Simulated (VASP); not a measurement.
Input of a VASP 6.6.1 run:

File INCAR:

```
ALGO     = Normal         # electronic algorithm
EDIFF    = 1E-6           # SCF threshold, eV
ENCUT    = 520            # plane-wave cutoff, eV
GGA      = PE             # functional
ISIF     = 2              # what is computed and relaxed
ISMEAR   = 0              # smearing method
ISPIN    = 2              # spin polarisation
LASPH    = T              # aspherical terms in the spheres
LCHARG   = F              # write CHGCAR
LMAXMIX  = 4              # l up to which the mixer works
LORBIT   = 11             # projections on sites
LREAL    = F              # projectors in reciprocal space
LWAVE    = F              # write WAVECAR
MAGMOM   = 0 0.06 0 0 0   # initial moments
NBANDS   = 34             # bands
NELM     = 150            # most SCF steps
PREC     = Accurate       # precision mode
SIGMA    = 0.1            # smearing width, eV
```

KPOINTS

```
k-points
0
Gamma
  4 4 4
```

POSCAR

```
ZrWS3
1.0
    3.3931678800     -3.7806707000      0.0000000000
    3.3931678800      3.7806707000      0.0000000000
    0.0000000000      0.0000000000      4.2664678200
Zr W S
1 1 3
Direct
    0.0000000000      0.0000000000      0.5000000000
    0.5000000000      0.5000000000      0.0000000000
    0.2660575000      0.7339425000      0.0000000000
    0.7339425000      0.2660575000      0.0000000000
    0.0000000000      0.0000000000      0.0000000000
```

Potentials or basis: VASP PAW PBE potentials, release 64 (Zr_sv, W_sv, S).

Command:

```sh
$ cat potpaw_PBE.64/Zr_sv/POTCAR potpaw_PBE.64/W_sv/POTCAR potpaw_PBE.64/S/POTCAR > POTCAR
$ mpirun -np 1 vasp_std > vasp.out
```

Question: Predict the net moment.

Answer: 0.01 μB per cell.

Question: Estimate the band gap on the k mesh.

Answer: Zero (filled and empty bands overlap).

Forces on the atoms (eV/Å):
```
Zr    0.000   0.000   0.000
W     0.000   0.000   0.000
S     0.000  18.982   0.000
S     0.000 -18.982   0.000
S     0.000   0.000   0.000
```

Caveat: the k points lie up to 0.37 Å⁻¹ apart, too coarse for converged energies and pressures of a metal; atoms lie so close that the PAW spheres overlap strongly, which falsifies energies and pressures; spin-orbit coupling is left out, which moves the levels of the heavy elements; forces of over 1 eV/Å act on the atoms, so gaps and moduli don't describe the material at rest.

Time and hardware: the PBE single point behind this (5 atoms in its input) needed 58 s on one MPI rank of Intel Xeon 6975P-C (Granite Rapids). The host was shared, so the time is rough.
